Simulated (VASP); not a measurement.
Write the native input for VASP 6.6.1 that does the following.

```yaml
Task: single point
Functional: PBEsol
Potentials_or_basis: VASP PAW PBE potentials, release 64 (Sn_d, O)
Cutoff: 520 eV
k_mesh: 1 × 1 × 1, shifted
Occupations: fermi-dirac, width 0.05 eV
Spin: no spin polarisation
Dipole_correction: no
Further_INCAR_settings: LREAL = Auto; ALGO = Normal; EDIFF = 1e-06; NBANDS = 343; ISYM = 0
```

The structure of Sn23O47 (a cell with a defect) lies in POSCAR:

```
Sn23O47
1.0
    9.5380920000      0.0000000000      0.0000000000
    0.0000000000      9.5380920000      0.0000000000
    0.0000000000      0.0000000000      9.6363030000
Sn O
23 47
Direct
    0.9983270000      0.9988260000      0.9999170000
    0.9987840000      0.0006230000      0.3332210000
    0.9984010000      0.9995160000      0.6665680000
    0.0019340000      0.5015050000      0.0009440000
    0.9821460000      0.4813910000      0.3331400000
    0.0017650000      0.5011350000      0.6653000000
    0.5037370000      0.0030130000      0.9976470000
    0.4985790000      0.9978330000      0.3332630000
    0.5035780000      0.0030430000      0.6688110000
    0.4973480000      0.4999840000      0.0068730000
    0.4980700000      0.5002440000      0.6596840000
    0.2540010000      0.2517020000      0.1696680000
    0.2546150000      0.2523430000      0.4964780000
    0.2480300000      0.2480850000      0.8334310000
    0.2645510000      0.7614990000      0.1519290000
    0.2645260000      0.7621420000      0.5146480000
    0.2484160000      0.7463330000      0.8332710000
    0.7422340000      0.2456120000      0.1646760000
    0.7422160000      0.2462530000      0.5019260000
    0.7525300000      0.2577980000      0.8332400000
    0.7464190000      0.7469500000      0.1701040000
    0.7470570000      0.7476440000      0.4963540000
    0.7499010000      0.7482350000      0.8330480000
    0.1524380000      0.1525930000      0.0030950000
    0.1489100000      0.1513150000      0.3333600000
    0.1526090000      0.1531430000      0.6632540000
    0.1487220000      0.6587990000      0.9996570000
    0.1485910000      0.6588460000      0.6667620000
    0.6594120000      0.1476540000      0.9949540000
    0.6542020000      0.1434890000      0.3332780000
    0.6593340000      0.1476770000      0.6714690000
    0.6550600000      0.6510280000      0.0005100000
    0.6566460000      0.6503170000      0.3336300000
    0.6556990000      0.6508030000      0.6653130000
    0.3433170000      0.3463740000      0.9994880000
    0.3482860000      0.3441680000      0.3326760000
    0.3434930000      0.3465940000      0.6673790000
    0.3454300000      0.8586000000      0.9881470000
    0.3337880000      0.8450470000      0.3332760000
    0.3456130000      0.8584800000      0.6785040000
    0.8520780000      0.3467450000      0.0031090000
    0.8422590000      0.3322160000      0.3333070000
    0.8519210000      0.3466890000      0.6634390000
    0.8456380000      0.8447040000      0.0020300000
    0.8463810000      0.8522840000      0.3329910000
    0.8457090000      0.8451990000      0.6644660000
    0.1008700000      0.4106300000      0.1717920000
    0.1010760000      0.4105030000      0.4944360000
    0.0983350000      0.4053790000      0.8331630000
    0.0968570000      0.8947700000      0.1684490000
    0.0966330000      0.8947960000      0.4981200000
    0.0946910000      0.9022840000      0.8331070000
    0.5996100000      0.3976810000      0.1579410000
    0.5950260000      0.3940610000      0.5081190000
    0.5955900000      0.4047550000      0.8333030000
    0.5896540000      0.8983130000      0.1659040000
    0.5892830000      0.8982320000      0.5006870000
    0.5977150000      0.9013300000      0.8331890000
    0.4013910000      0.0911940000      0.1659480000
    0.4010430000      0.0911770000      0.5004470000
    0.4077500000      0.1028210000      0.8331950000
    0.3929650000      0.6016910000      0.1611110000
    0.3894300000      0.5992500000      0.5059420000
    0.4031730000      0.5969220000      0.8331060000
    0.9022580000      0.0959910000      0.1650640000
    0.9019710000      0.0959010000      0.5013300000
    0.9042840000      0.0996490000      0.8333220000
    0.9132670000      0.6021960000      0.1726210000
    0.9138140000      0.6023820000      0.4936750000
    0.9038890000      0.5958220000      0.8331540000
```

The input as run:

INCAR

```
SYSTEM = Sn23O47
ALGO     = Normal         ! electronic algorithm
EDIFF    = 1E-6           ! SCF threshold, eV
ENCUT    = 520            ! plane-wave cutoff, eV
GGA      = PS             ! functional
ISIF     = 2              ! what is computed and relaxed
ISMEAR   = -1             ! smearing method
ISYM     = 0            
LASPH    = .True.         ! aspherical terms in the spheres
LCHARG   = .False.        ! write CHGCAR
LREAL    = Auto         
LWAVE    = .False.        ! write WAVECAR
NBANDS   = 343            ! bands
NCORE    = 4            
NELM     = 80             ! most SCF steps
PREC     = Accurate       ! precision mode
SIGMA    = 0.05           ! smearing width, eV
```

KPOINTS

```
Automatic mesh
0
Gamma
  1 1 1
  0.25 0.25 0.25
```

Potentials or basis: VASP PAW PBE potentials, release 64 (Sn_d, O).

The run is started by

```bash
$ cat potpaw_PBE.64/Sn_d/POTCAR potpaw_PBE.64/O/POTCAR > POTCAR
$ mpirun -np 4 vasp_std > vasp.out
```

It gave:

| Property | Result |
| --- | --- |
| Pressure | 1.4 GPa |
| Largest force | 0.114 eV/Å |
| Band gap on the k mesh | 0.07 eV |

Caveat: the PAW data sets were made with another functional, which shifts forces and pressure a little; spin-orbit coupling is left out, which moves the levels of the heavy elements.

Run time: 31 min on 4 MPI ranks on Oxide Virtual Turin-like Processor (shared host), peak memory 0.39 GiB a rank.
